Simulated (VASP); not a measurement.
# NaCl (Fm-3m) in VASP: notebook

The runs below take NaCl through single point, with PBEsol.

Everything below comes from runs of VASP 6.6.1. Logs are shortened: lines on timing, memory, paths and dates and some standing lists are left out, and cuts for length are marked.

## (1) The cell of the first run

Symmetry: Fm-3m, No. 225, cubic system. The conventional cell has a = 5.601 Å, b = 5.601 Å, c = 5.601 Å, α = 90.00°, β = 90.00°, γ = 90.00°. Na (site symmetry m-3m) has 6 Cl at 2.80 Å within 3.7 Å. Cl (site symmetry m-3m) has 6 Na at 2.80 Å within 3.7 Å.

## (2) Single point, PBEsol

INCAR

```
SYSTEM = NaCl
  PREC = Accurate
  ENCUT = 500
  EDIFF = 1E-6
  ISMEAR = 0
  SIGMA = 0.02
  LREAL = .FALSE.
  LASPH = .TRUE.
  NELM = 120
  ALGO = Normal
  ISIF = 2
  LWAVE = .FALSE.
  LCHARG = .FALSE.
  GGA = PS
  NBANDS = 22
  GGA_COMPAT = .FALSE.
```

KPOINTS

```
regular mesh
0
G
  6 6 4
  0 0 0
```

POSCAR

```
NaCl
1.0
    3.9607140142      0.0000000000      0.0000000000
    0.0000000000      3.9607140142      0.0000000000
    0.0000000000      0.0000000000      5.6012954397
Na Cl
2 2
Direct
    0.0000000000      0.0000000000      0.0000000000
    0.5000000000      0.5000000000      0.5000000000
    0.5000000000      0.5000000000      0.0000000000
    0.0000000000      0.0000000000      0.5000000000
```

Potentials or basis: VASP PAW PBE potentials, release 64 (Na_pv, Cl).

Launch:

```sh
$ cat potpaw_PBE.64/Na_pv/POTCAR potpaw_PBE.64/Cl/POTCAR > POTCAR
$ mpirun -np 1 vasp_std > vasp.out
```

OUTCAR:

```text
SYSTEM = NaCl
   PREC = Accurate
   ENCUT = 500
   EDIFF = 1E-6
   ISMEAR = 0
   LREAL = .FALSE.
   LASPH = .TRUE.
   NELM = 120
   ISIF = 2
   GGA = PS

 ion  position               nearest neighbor table
   1  0.000  0.000  0.000-
   2  0.500  0.500  0.500-
   3  0.500  0.500  0.000-
   4  0.000  0.000  0.500-

  LATTYP: Found a simple tetragonal cell.
 ALAT       =     3.9607140142
 C/A-ratio  =     1.4142135533

  Lattice vectors:

 A1 = (   3.9607140142,   0.0000000000,   0.0000000000)
 A2 = (   0.0000000000,   3.9607140142,   0.0000000000)
 A3 = (   0.0000000000,   0.0000000000,   5.6012954397)

Analysis of symmetry for initial positions (statically):
=====================================================================
 Subroutine PRICEL returns following result:

  LATTYP: Found a face centered cubic cell.
 ALAT       =     5.6012954576

  Lattice vectors:

 A1 = (  -1.9803570071,  -1.9803570071,  -2.8006477199)
 A2 = (   1.9803570071,  -1.9803570071,  -2.8006477199)
 A3 = (   0.0000000000,  -3.9607140142,   0.0000000000)

   2 primitive cells build up your supercell.

 Routine SETGRP: Setting up the symmetry group for a
 simple tetragonal supercell.

 Subroutine GETGRP returns: Found 16 space group operations
 (whereof 16 operations were pure point group operations)
 out of a pool of 16 trial point group operations.

The static configuration has the point symmetry D_4h.

Analysis of symmetry for dynamics (positions and initial velocities):
=====================================================================
 Subroutine PRICEL returns following result:

  LATTYP: Found a face centered cubic cell.
 ALAT       =     5.6012954576

  Lattice vectors:

 A1 = (  -1.9803570071,  -1.9803570071,  -2.8006477199)
 A2 = (   1.9803570071,  -1.9803570071,  -2.8006477199)
 A3 = (   0.0000000000,  -3.9607140142,   0.0000000000)

   2 primitive cells build up your supercell.

 Routine SETGRP: Setting up the symmetry group for a
 simple tetragonal supercell.

 Subroutine GETGRP returns: Found 16 space group operations
 (whereof 16 operations were pure point group operations)
 out of a pool of 16 trial point group operations.

The dynamic configuration has the point symmetry D_4h.

 Subroutine INISYM returns: Found 16 space group operations
 (whereof 16 operations are pure point group operations),
 and found     2 'primitive' translations

----------------------------------------------------------------------------------------

                                     Primitive cell

  volume of cell :      43.9345

  direct lattice vectors                    reciprocal lattice vectors
    -1.980357007 -1.980357007 -2.800647720    -0.252479729  0.000000000 -0.178530129
     1.980357007 -1.980357007 -2.800647720     0.252479729  0.000000000 -0.178530129
     0.000000000 -3.960714014  0.000000000     0.000000000 -0.252479729  0.178530129

  length of vectors
     3.960714002  3.960714002  3.960714014     0.309223254  0.309223254  0.309223254

  position of ions in fractional coordinates (direct lattice)
     0.000000000  0.000000000  0.000000000
     0.500000000  0.500000000  0.500000000

  ion indices of the primitive-cell ions
   primitive index   ion index
                 1           1
                 2           4

----------------------------------------------------------------------------------------

 KPOINTS: regular mesh

Automatic generation of k-mesh.
 Grid dimensions read from file:
 generate k-points for:    6    6    4

 Generating k-lattice:

  Cartesian coordinates                     Fractional coordinates (reciprocal lattice)
     0.042079955  0.000000000  0.000000000     0.166666667  0.000000000  0.000000000
     0.000000000  0.042079955  0.000000000     0.000000000  0.166666667  0.000000000
     0.000000000  0.000000000  0.044632532     0.000000000  0.000000000  0.250000000

  Length of vectors
     0.042079955  0.042079955  0.044632532

  Shift w.r.t. Gamma in fractional coordinates (k-lattice)
     0.000000000  0.000000000  0.000000000

 Subroutine IBZKPT returns following result:
 ===========================================

 Found     30 irreducible k-points:

 Following reciprocal coordinates:
            Coordinates               Weight
  0.000000  0.000000  0.000000      1.000000
  0.166667  0.000000  0.000000      4.000000
  0.333333  0.000000  0.000000      4.000000
  0.500000  0.000000  0.000000      2.000000
  0.166667  0.166667  0.000000      4.000000
  0.333333  0.166667  0.000000      8.000000
[... 16 lines left out ...]
  0.333333  0.000000  0.500000      4.000000
  0.500000  0.000000  0.500000      2.000000
 [... further k-points ...]
   k-points           NKPTS =     30   k-points in BZ     NKDIM =     30   number of bands    NBANDS=     22
   number of dos      NEDOS =    301   number of ions     NIONS =      4
   total plane-waves  NPLWV =  37800
   dimension x,y,z NGX =    30 NGY =   30 NGZ =   42
   dimension x,y,z NGXF=    60 NGYF=   60 NGZF=   84
   ions per type =               2   2
   NGX,Y,Z   is equivalent  to a cutoff of  12.59, 12.59, 12.47 a.u.
   NGXF,Y,Z  is equivalent  to a cutoff of  25.18, 25.18, 24.93 a.u.
 SYSTEM =  NaCl
   PREC   = accura    normal or accurate (medium, high low for compatibility)
   ISTART =      0    job   : 0-new  1-cont  2-samecut
   ICHARG =      2    charge: 1-file 2-atom 10-const
   ISPIN  =      1    spin polarized calculation?
   LNONCOLLINEAR =      F non collinear calculations
   LSORBIT =      F    spin-orbit coupling
   LASPH  =      T    aspherical Exc in radial PAW
   ENCUT  =  500.0 eV  36.75 Ry    6.06 a.u.   7.22  7.22 10.21*2*pi/ulx,y,z
   NELM   =    120;   NELMIN=  2; NELMDL= -5     # of ELM steps
   EDIFF  = 0.1E-05   stopping-criterion for ELM
   LREAL  =      F    real-space projection
   EDIFFG = 0.1E-04   stopping-criterion for IOM
   NSW    =      0    number of steps for IOM
   IBRION =     -1    ionic relax: 0-MD 1-quasi-New 2-CG
   NFREE  =      0    steps in history (QN), initial steepest desc. (CG)
   ISIF   =      2    stress and relaxation
   ISYM   =      2    0-nonsym 1-usesym 2-fastsym
   POTIM  = 0.5000    time-step for ionic-motion
   TEBEG  =    0.0;   TEEND  =   0.0 temperature during run
   PSTRESS=    0.0 pullay stress
   NELECT =      28.0000    total number of electrons
   NUPDOWN=      -1.0000    fix difference up-down
   EMIN   =  10.00;   EMAX   =-10.00  energy-range for DOS
   EFERMI =   0.00;   METHOD = LEGACY
   ISMEAR =     0;   SIGMA  =   0.02  broadening in eV -4-tet -1-fermi 0-gaus
   EFERMI_NEDOS =   21; number of points for ismear=-14 and -15
   IALGO  =     38    algorithm
   IMIX   =      4    mixing-type and parameters
     AMIX     =   0.40;   BMIX     =  1.00
     AMIX_MAG =   1.60;   BMIX_MAG =  1.00
  volume/ion in A,a.u.               =      21.97       148.24
  Fermi-wavevector in a.u.,A,eV,Ry     =   1.118190  2.113073 17.012036  1.250349
  Thomas-Fermi vector in A             =   2.254819
   LORBIT       =      0    0 simple, 1 ext, 2 COOP (PROOUT), +10 PAW based schemes
   GGA     = PS    functional components
   LHFCALC =     F    Hartree Fock is set to
   AEXX    =    0.0000 exact exchange contribution
   IVDW    =     0    specifies the selected vdW correction
   LEPSILON=     F    determine dielectric tensor
   LRPA    =     F    only Hartree local field effects (RPA)
 non-spin polarized calculation
 Gauss-broadening in eV      SIGMA  =   0.02
  energy-cutoff  :      500.00
  volume of cell :       87.87
 maximum number of plane-waves:      2256
 NGX is ok and might be reduce to    30

 number of electron      27.9999980 magnetization

 Free energy of the ion-electron system (eV)
  ---------------------------------------------------
  ext. energy  EPLUGINS =         0.00000000
  ---------------------------------------------------
  free energy    TOTEN  =       -13.99639885 eV

  energy without entropy =      -13.99639885  energy(sigma->0) =      -13.99639885

 E-fermi :  -0.5665     XC(G=0):  -8.4251

 val. band max:       -0.6645652112   @ k =   0.0000   0.0000   0.0000
 cond. band min:       4.3431356674   @ k =   0.0000   0.0000   0.0000
 fundamental gap:      5.0077008785
 Fermi energy:        -0.5664740260

 k-point     1 :       0.0000    0.0000    0.0000
  band No.  band energies     occupation
      1     -21.3007      2.00000
      2     -21.2869      2.00000
      3     -21.2869      2.00000
      4     -21.2777      2.00000
      5     -21.2777      2.00000
      6     -21.2777      2.00000
[... 14 lines left out ...]
     21      10.6089      0.00000
     22      12.6005      0.00000

 k-point     2 :       0.1667    0.0000    0.0000
  band No.  band energies     occupation
      1     -21.2988      2.00000
      2     -21.2909      2.00000
      3     -21.2857      2.00000
      4     -21.2831      2.00000
      5     -21.2789      2.00000
      6     -21.2777      2.00000
[... 14 lines left out ...]
     21      10.6037      0.00000
     22      12.0221      0.00000

 k-point     3 :       0.3333    0.0000    0.0000
  band No.  band energies     occupation
      1     -21.2986      2.00000
      2     -21.2942      2.00000
      3     -21.2940      2.00000
      4     -21.2830      2.00000
      5     -21.2825      2.00000
      6     -21.2784      2.00000
[... 14 lines left out ...]
     21      11.3101      0.00000
     22      11.3197      0.00000
[... 476 lines left out ...]
 k-point    23 :       0.3333    0.0000    0.5000
  band No.  band energies     occupation
      1     -21.3067      2.00000
      2     -21.3067      2.00000
      3     -21.2806      2.00000
      4     -21.2806      2.00000
      5     -21.2805      2.00000
      6     -21.2805      2.00000
[... 14 lines left out ...]
     21      10.5248      0.00000
     22      10.5248      0.00000

 k-point    24 :       0.5000    0.0000    0.5000
  band No.  band energies     occupation
      1     -21.3114      2.00000
      2     -21.3114      2.00000
      3     -21.2801      2.00000
      4     -21.2801      2.00000
      5     -21.2801      2.00000
      6     -21.2801      2.00000
[... 14 lines left out ...]
     21      10.2461      0.00000
     22      10.2461      0.00000

 [... further k-points ...]
[... 5 lines left out ...]
  --------------------------------------------------------------------------------------
  -------------------------------------------------------------------------------------
  Total        0.0053020      0.0053020      0.0053319      0.0000000      0.0000000     -0.0000000
  in kB        0.0966754      0.0966754      0.0972206      0.0000000      0.0000000     -0.0000000
  external PRESSURE =       0.0968572 kB  Pullay stress =       0.0000000 kB

 VOLUME and BASIS-vectors are now :
 -----------------------------------------------------------------------------
  energy-cutoff  :      500.00
  volume of cell :       87.87
      direct lattice vectors                 reciprocal lattice vectors
     3.960714014  0.000000000  0.000000000     0.252479729  0.000000000  0.000000000
     0.000000000  3.960714014  0.000000000     0.000000000  0.252479729  0.000000000
     0.000000000  0.000000000  5.601295440     0.000000000  0.000000000  0.178530129

 POSITION                                       TOTAL-FORCE (eV/Angst)
 -----------------------------------------------------------------------------------
      0.00000      0.00000      0.00000        -0.000000     -0.000000      0.000000
      1.98036      1.98036      2.80065         0.000000      0.000000     -0.000000
      1.98036      1.98036      0.00000        -0.000000     -0.000000      0.000000
      0.00000      0.00000      2.80065        -0.000000     -0.000000      0.000000
 -----------------------------------------------------------------------------------
    total drift:                                0.000000      0.000000      0.000000

  FREE ENERGIE OF THE ION-ELECTRON SYSTEM (eV)
  ---------------------------------------------------
  free  energy   TOTEN  =       -13.9963988470 eV

  energy  without entropy=      -13.9963988470  energy(sigma->0) =      -13.99639885
```

It took 38 s on 1 thread of Intel Xeon (Emerald Rapids), shared host; peak memory 0.2 GiB.

What came out:

* Free energy: -13.9964 eV
* Pressure: 0.0 GPa
* Band gap on the k mesh: 5.01 eV

Caveat: the PAW data sets were made with another functional, which shifts forces and pressure a little.

## (3) Single point, PBEsol

INCAR

```
PREC = Accurate
ENCUT = 500
EDIFF = 1E-6
ISMEAR = 0
SIGMA = 0.02
LREAL = F
LASPH = T
NELM = 120
ALGO = Normal
ISIF = 2
LWAVE = F
LCHARG = T
GGA = PS
LELF = T
LVHAR = T
NBANDS = 22
GGA_COMPAT = F
```

KPOINTS

```
regular mesh
0
Gamma
  6 6 4
```

POSCAR is that of step 2.

Potentials or basis: VASP PAW PBE potentials, release 64 (Na_pv, Cl).

Launch:

```sh
$ cat potpaw_PBE.64/Na_pv/POTCAR potpaw_PBE.64/Cl/POTCAR > POTCAR
$ mpirun -np 1 vasp_std > vasp.out
```

Run time: 51 s. Hardware: 1 thread of Intel Xeon 8481C, shared host; peak memory 0.19 GiB.

Results (log left out):

| Item | Value |
| --- | --- |
| Free energy | -13.9964 eV |
| Pressure | 0.0 GPa |
| Band gap on the k mesh | 5.01 eV |

Levels at points of the mesh, in eV from the valence-band top:
```csv
k point,band 10,band 11,band 12,band 13,band 14,band 15,band 16,band 17,band 18,band 19
"(0.00, 0.00, 0.00)",-0.63,-0.63,0.00,0.00,0.00,5.01,7.49,7.87,11.02,11.02
"(0.50, 0.00, 0.00)",-1.54,-0.84,-0.84,-0.28,-0.28,8.13,8.13,9.57,9.57,9.96
"(0.50, 0.50, 0.00)",-1.76,-0.63,-0.63,-0.63,-0.63,7.49,7.49,7.87,7.87,11.27
"(0.00, 0.00, 0.50)",-1.13,-0.34,-0.34,-0.34,-0.34,7.04,7.04,8.94,8.94,10.81
"(0.50, 0.00, 0.50)",-2.04,-0.28,-0.28,-0.28,-0.28,7.11,7.11,10.66,10.66,10.91
"(0.50, 0.50, 0.50)",-1.26,-1.26,-1.26,-0.80,-0.80,8.83,8.83,9.58,9.58,9.58
```

Caveat: the PAW data sets were made with another functional, which shifts forces and pressure a little.
